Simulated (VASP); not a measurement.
# Cu in VASP: notebook, part 2 of 2

VASP 6.6.1.

## 4. Relaxation of the atoms, LDA

Input file INCAR:

```
PREC     = Accurate       # precision mode
ENCUT    = 520            # plane-wave cutoff, eV
EDIFF    = 1E-6           # SCF threshold, eV
ISMEAR   = 0              # smearing method
SIGMA    = 0.1            # smearing width, eV
LREAL    = F              # projectors in reciprocal space
LASPH    = T              # aspherical terms in the spheres
NELM     = 80             # most SCF steps
ALGO     = Normal         # electronic algorithm
ISIF     = 2              # what is computed and relaxed
LWAVE    = F              # write WAVECAR
LCHARG   = F              # write CHGCAR
LDIPOL   = T            
IDIPOL   = 3            
DIPOL    = 0.5 0.5 0.317
GGA      = CA             # functional
IBRION   = 2              # ionic algorithm
NSW      = 36             # ionic steps
EDIFFG   = -0.025         # ionic threshold
LUSENCCL = F
```

Input file KPOINTS:

```
Automatic mesh
0
Gamma
  6 6 1
```

Input file POSCAR:

```
Cu
1.0
    4.9751540563      0.0000000000      0.0000000000
    0.0000000000      4.9751540563      0.0000000000
    0.0000000000      0.0000000000     18.9178854445
Cu
13
Selective dynamics
Direct
    0.2500000000      0.2500000000      0.2114401217  F F F
    0.2500000000      0.7500000000      0.2114401217  F F F
    0.7500000000      0.2500000000      0.2114401217  F F F
    0.7500000000      0.7500000000      0.2114401217  F F F
    0.0000000000      0.0000000000      0.3017752139  F F F
    0.0000000000      0.5000000000      0.3017752139  F F F
    0.5000000000      0.0000000000      0.3017752139  F F F
    0.5000000000      0.5000000000      0.3017752139  F F F
    0.2500000000      0.2500000000      0.3921096502  F F F
    0.2500000000      0.7500000000      0.3921096502  F F F
    0.7500000000      0.2500000000      0.3921096502  F F F
    0.7500000000      0.7500000000      0.3921096502  F F F
    0.2500000000      0.3333333333      0.5050431100  F F T
```

Potentials or basis: VASP PAW LDA potentials, release 64 (Cu).

Command:

```console
> cat potpaw_LDA.64/Cu/POTCAR > POTCAR
> mpirun -np 1 vasp_std > vasp.out
```

OUTCAR:

```text
PREC = Accurate
   ENCUT = 520
   EDIFF = 1E-6
   ISMEAR = 0
   LREAL = F
   LASPH = T
   NELM = 80
   ISIF = 2
   GGA = CA
   IBRION = 2
   NSW = 36
   EDIFFG = -0.025

 ion  position               nearest neighbor table
   1  0.250  0.250  0.211-   5 2.45   6 2.45   7 2.45   8 2.45   2 2.49   3 2.49   2 2.49   3 2.49

   2  0.250  0.750  0.211-   5 2.45   6 2.45   7 2.45   8 2.45   1 2.49   4 2.49   1 2.49   4 2.49

   3  0.750  0.250  0.211-   5 2.45   6 2.45   7 2.45   8 2.45   1 2.49   4 2.49   4 2.49   1 2.49
[... 15 lines left out ...]
  11  0.750  0.250  0.392-   5 2.45   6 2.45   7 2.45   8 2.45   9 2.49  12 2.49  12 2.49   9 2.49

  12  0.750  0.750  0.392-   5 2.45   6 2.45   7 2.45   8 2.45  10 2.49  11 2.49  11 2.49  10 2.49

  13  0.250  0.333  0.505-   9 2.18

  LATTYP: Found a simple tetragonal cell.
 ALAT       =     4.9751540563
 C/A-ratio  =     3.8024722914

  Lattice vectors:

 A1 = (   4.9751540563,   0.0000000000,   0.0000000000)
 A2 = (   0.0000000000,   4.9751540563,   0.0000000000)
 A3 = (   0.0000000000,   0.0000000000,  18.9178854445)

Analysis of symmetry for initial positions (statically):
=====================================================================
 Subroutine PRICEL returns:
 Original cell was already a primitive cell.

 Routine SETGRP: Setting up the symmetry group for a
 simple tetragonal supercell.

 Subroutine GETGRP returns: Found  2 space group operations
 (whereof  1 operations were pure point group operations)
 out of a pool of 16 trial point group operations.

The static configuration has the point symmetry C_1 .
 The point group associated with its full space group is C_1h.

Analysis of symmetry for dynamics (positions and initial velocities):
=====================================================================
 Subroutine PRICEL returns:
 Original cell was already a primitive cell.

 Routine SETGRP: Setting up the symmetry group for a
 simple tetragonal supercell.

 Subroutine GETGRP returns: Found  2 space group operations
 (whereof  1 operations were pure point group operations)
 out of a pool of 16 trial point group operations.

The dynamic configuration has the point symmetry C_1 .
 The point group associated with its full space group is C_1h.

Analysis of constrained symmetry for selective dynamics:
=====================================================================
 Subroutine PRICEL returns:
 Original cell was already a primitive cell.

 Routine SETGRP: Setting up the symmetry group for a
 simple tetragonal supercell.

 Subroutine GETGRP returns: Found  2 space group operations
 (whereof  1 operations were pure point group operations)
 out of a pool of 16 trial point group operations.

The constrained configuration has the point symmetry C_1 .
 The point group associated with its full space group is C_1h.

 Subroutine INISYM returns: Found  2 space group operations
 (whereof  1 operations are pure point group operations),
 and found     1 'primitive' translations

[... 90 lines left out ...]
   number of dos      NEDOS =    301   number of ions     NIONS =     13
   total plane-waves  NPLWV = 230400
   dimension x,y,z NGX =    40 NGY =   40 NGZ =  144
   dimension x,y,z NGXF=    80 NGYF=   80 NGZF=  288
   ions per type =              13
   NGX,Y,Z   is equivalent  to a cutoff of  13.37, 13.37, 12.65 a.u.
   NGXF,Y,Z  is equivalent  to a cutoff of  26.73, 26.73, 25.31 a.u.
 SYSTEM =  unknown system
   PREC   = accura    normal or accurate (medium, high low for compatibility)
   ISTART =      0    job   : 0-new  1-cont  2-samecut
   ICHARG =      2    charge: 1-file 2-atom 10-const
   ISPIN  =      1    spin polarized calculation?
   LNONCOLLINEAR =      F non collinear calculations
   LSORBIT =      F    spin-orbit coupling
   LASPH  =      T    aspherical Exc in radial PAW
   ENCUT  =  520.0 eV  38.22 Ry    6.18 a.u.   9.25  9.25 35.17*2*pi/ulx,y,z
   NELM   =     80;   NELMIN=  2; NELMDL= -5     # of ELM steps
   EDIFF  = 0.1E-05   stopping-criterion for ELM
   LREAL  =      F    real-space projection
   EDIFFG = -.3E-01   stopping-criterion for IOM
   NSW    =     36    number of steps for IOM
   IBRION =      2    ionic relax: 0-MD 1-quasi-New 2-CG
   NFREE  =      1    steps in history (QN), initial steepest desc. (CG)
   ISIF   =      2    stress and relaxation
   ISYM   =      2    0-nonsym 1-usesym 2-fastsym
   POTIM  = 0.5000    time-step for ionic-motion
   TEBEG  =    0.0;   TEEND  =   0.0 temperature during run
   PSTRESS=    0.0 pullay stress
   NELECT =     143.0000    total number of electrons
   NUPDOWN=      -1.0000    fix difference up-down
   EMIN   =  10.00;   EMAX   =-10.00  energy-range for DOS
   EFERMI =   0.00;   METHOD = LEGACY
   ISMEAR =     0;   SIGMA  =   0.10  broadening in eV -4-tet -1-fermi 0-gaus
   EFERMI_NEDOS =   21; number of points for ismear=-14 and -15
   IALGO  =     38    algorithm
   IMIX   =      4    mixing-type and parameters
     AMIX     =   0.40;   BMIX     =  1.00
     AMIX_MAG =   1.60;   BMIX_MAG =  1.00
  volume/ion in A,a.u.               =      36.02       243.07
  Fermi-wavevector in a.u.,A,eV,Ry     =   1.102448  2.083325 16.536420  1.215393
  Thomas-Fermi vector in A             =   2.238891
   LORBIT       =      0    0 simple, 1 ext, 2 COOP (PROOUT), +10 PAW based schemes
   GGA     = CA    functional components
   LHFCALC =     F    Hartree Fock is set to
   AEXX    =    0.0000 exact exchange contribution
   IVDW    =     0    specifies the selected vdW correction
   LEPSILON=     F    determine dielectric tensor
   LRPA    =     F    only Hartree local field effects (RPA)
 conjugate gradient relaxation of ions
 non-spin polarized calculation
 Gauss-broadening in eV      SIGMA  =   0.10
  energy-cutoff  :      520.00
  volume of cell :      468.26
 maximum number of plane-waves:     12644
 NGX is ok and might be reduce to    40

--------------------------------------- Ionic step        1  -------------------------------------------

 number of electron     143.0000158 magnetization

 Free energy of the ion-electron system (eV)
  ---------------------------------------------------
  ext. energy  EPLUGINS =         0.00000000
  ---------------------------------------------------
  free energy    TOTEN  =       -53.18458823 eV

  energy without entropy =      -53.16179996  energy(sigma->0) =      -53.17319410

------------------------ aborting loop because EDIFF is reached ----------------------------------------

  FORCE on cell =-STRESS in cart. coord.  units (eV):
  Direction    XX          YY          ZZ          XY          YZ          ZX
  --------------------------------------------------------------------------------------
  -------------------------------------------------------------------------------------
  Total       -6.3007304     -6.1745261      1.0191707      0.0000000      0.8592076      0.0000000
  in kB      -21.5583651    -21.1265489      3.4871599      0.0000000      2.9398354      0.0000000
  external PRESSURE =     -13.0659180 kB  Pullay stress =       0.0000000 kB
[... 81 lines left out ...]
--------------------------------------- Ionic step        3  -------------------------------------------

 number of electron     143.0000170 magnetization

 dipolmoment           0.000000      0.000000     -0.083436 electrons x Angstroem

 Free energy of the ion-electron system (eV)
  ---------------------------------------------------
  ext. energy  EPLUGINS =         0.00000000
  ---------------------------------------------------
  free energy    TOTEN  =       -53.18683629 eV

  energy without entropy =      -53.16393754  energy(sigma->0) =      -53.17538692

 E-fermi :  -0.6386     XC(G=0):  -5.3376

 val. band max:       -0.6675170419   @ k =   0.0000   0.1667   0.0000
 cond. band min:      -0.5746078578   @ k =   0.1667   0.0000   0.0000
 fundamental gap:      0.0929091841
 Fermi energy:        -0.6386076062

 k-point     1 :       0.0000    0.0000    0.0000
  band No.  band energies     occupation
      1      -9.7090      2.00000
      2      -7.0404      2.00000
      3      -6.0704      2.00000
      4      -6.0693      2.00000
      5      -5.8690      2.00000
      6      -5.8251      2.00000
[... 1365 lines left out ...]
     82       4.4250      0.00000
     83       5.5929      0.00000
 [bands above 83 left out]

------------------------ aborting loop because EDIFF is reached ----------------------------------------

 vacuum level on the upper side and lower side of the slab       (xc-potential included)        -0.303         0.290

  FORCE on cell =-STRESS in cart. coord.  units (eV):
  Direction    XX          YY          ZZ          XY          YZ          ZX
  --------------------------------------------------------------------------------------
  -------------------------------------------------------------------------------------
  Total       -6.3110542     -6.1630947      1.4508527      0.0000000      0.9455363      0.0000000
  in kB      -21.5936884    -21.0874355      4.9641883      0.0000000      3.2352148      0.0000000
  external PRESSURE =     -12.5723119 kB  Pullay stress =       0.0000000 kB
[... 28 lines left out ...]
  FREE ENERGIE OF THE ION-ELECTRON SYSTEM (eV)
  ---------------------------------------------------
  free  energy   TOTEN  =       -53.1868362924 eV

  energy  without entropy=      -53.1639375417  energy(sigma->0) =      -53.17538692

 reached required accuracy - stopping structural energy minimisation

 vacuum level on the upper side and lower side of the slab         3.590         4.200
```

Wall time 2.3 min (1 × NVIDIA H100 80GB with 1 thread of Intel Xeon 8481C, shared host); peak memory 1.5 GiB.

Results:

| Item | Value |
| --- | --- |
| Free energy | -53.1868 eV |
| Energy gained by relaxing | 0.2 meV/atom |
| Ionic steps | 3 |
| Band gap on the k mesh | zero (an odd number of electrons rules out a gap without spin polarisation) |

The path:
| step | energy change (eV) | largest force on free atoms (eV/Å) | pressure (GPa) |
| --- | --- | --- | --- |
| 1 | 0.0000 | 0.2050 | -1.31 |
| 2 | -0.0016 | 0.1135 | -1.29 |
| 3 | -0.0022 | 0.0053 | -1.26 |

Final structure:
```yaml
crystal:
  lattice:
    - [4.97515, 0.00000, 0.00000]
    - [0.00000, 4.97515, 0.00000]
    - [0.00000, 0.00000, 18.91789]
  atoms:
    - { symbol: Cu, position: [0.25000, 0.25000, 0.21144] }
    - { symbol: Cu, position: [0.25000, 0.75000, 0.21144] }
    - { symbol: Cu, position: [0.75000, 0.25000, 0.21144] }
    - { symbol: Cu, position: [0.75000, 0.75000, 0.21144] }
    - { symbol: Cu, position: [0.00000, 0.00000, 0.30178] }
    - { symbol: Cu, position: [0.00000, 0.50000, 0.30178] }
    - { symbol: Cu, position: [0.50000, 0.00000, 0.30178] }
    - { symbol: Cu, position: [0.50000, 0.50000, 0.30178] }
    - { symbol: Cu, position: [0.25000, 0.25000, 0.39211] }
    - { symbol: Cu, position: [0.25000, 0.75000, 0.39211] }
    - { symbol: Cu, position: [0.75000, 0.25000, 0.39211] }
    - { symbol: Cu, position: [0.75000, 0.75000, 0.39211] }
    - { symbol: Cu, position: [0.25000, 0.33333, 0.50394] }
```

## 5. Summary

| task | cell | atoms held fixed (from 0) | atoms held along some axes (from 0) | gap on the mesh (eV) |
| --- | --- | --- | --- | --- |
| single point | as given, atomic positions A | - | - | none |
| relaxation of the atoms | atoms relaxed, atomic positions B | [0, 1, 2, 3, 4, 5, 6, 7, 8, 9, 10, 11] | atom 12 along a and b | none |
| relaxation of the atoms | atoms relaxed, atomic positions C | [0, 1, 2, 3, 4, 5, 6, 7, 8, 9, 10, 11] | atom 12 along a and b | none |

Alike in all rows: level LDA; potentials or basis VASP PAW LDA potentials, release 64 (Cu); no spin polarisation; k mesh 6 × 6 × 1; cutoff (eV) 520; smearing gaussian 0.1 eV.

Absolute energies hang on the potentials; compare differences alone.

The gap in the log of VASP goes by the Fermi energy; the results here count the filled bands.